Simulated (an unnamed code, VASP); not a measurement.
# TaN in VASP and in the unnamed code

```
CELL_PARAMETERS angstrom
5.40733 3.12193 0.00000
-5.40733 3.12193 0.00000
0.00000 0.00000 24.68285
ATOMIC_POSITIONS crystal
N 0.00000 0.66667 0.59646
N 0.00000 0.16667 0.59646
N 0.50000 0.66666 0.59646
N 0.50000 0.16667 0.59646
N 0.33336 0.83335 0.68893
N 0.33333 0.33333 0.68893
N 0.83332 0.83334 0.68893
N 0.83332 0.33331 0.68893
Ta 0.16666 0.50000 0.63369
Ta 0.16667 0.00000 0.63369
Ta 0.66667 0.50000 0.63369
Ta 0.66667 0.00000 0.63368
Ta 0.50000 0.66667 0.73999
Ta 0.50000 0.16667 0.73999
Ta 0.00000 0.66667 0.73999
Ta 0.00000 0.16667 0.73999
```

Alike in both runs: functional PBE; k mesh 6 × 6 × 1; occupations methfessel-paxton of order 1, width 0.1 eV; no spin polarisation.

The unnamed code relaxed the structure, and its values are those at the end. VASP's run is a single point on that final structure, the one shown.

```csv
,VASP,unnamed code
version,VASP 6.6.1,unnamed code
potentials or method,"VASP PAW PBE potentials, release 64 (N, Ta_pv)","scalar-relativistic, plane waves, PAW"
plane-wave cutoff (eV),520,420
valence electrons in the cell,128,144
```

```csv
,VASP,unnamed code,unnamed code less VASP
gap on the k mesh at the Fermi level (eV),none,none,-
rms of the force components (eV/Å),0.033,0.001,-0.0320
```

A gap of «none» marks a metal or a gap that the smearing closes. VASP's potentials hold 128 valence electrons a cell and the unnamed code's 144, so a difference there can come from the potentials and not from the codes. The unnamed code's warnings: vacuum below fermi.

Neither program's run includes spin-orbit coupling.

Time and hardware:

|  | VASP | unnamed code |
| --- | --- | --- |
| wall time | not given | 6.4 s |
| run on | 1 core | 4 threads |
| processor | virtual AMD Turin | AMD EPYC 7R13 (Zen 3) |
| GPUs | none | 1 NVIDIA H100 GPU |
| launch command | `mpirun -np 1 vasp_std > vasp.out` | not recorded |

Each run was timed once on a shared host, so it is rough. The unnamed code's time covers its whole relaxation, of 6 steps. The unnamed code was a development build. These times show the scale of the cost.
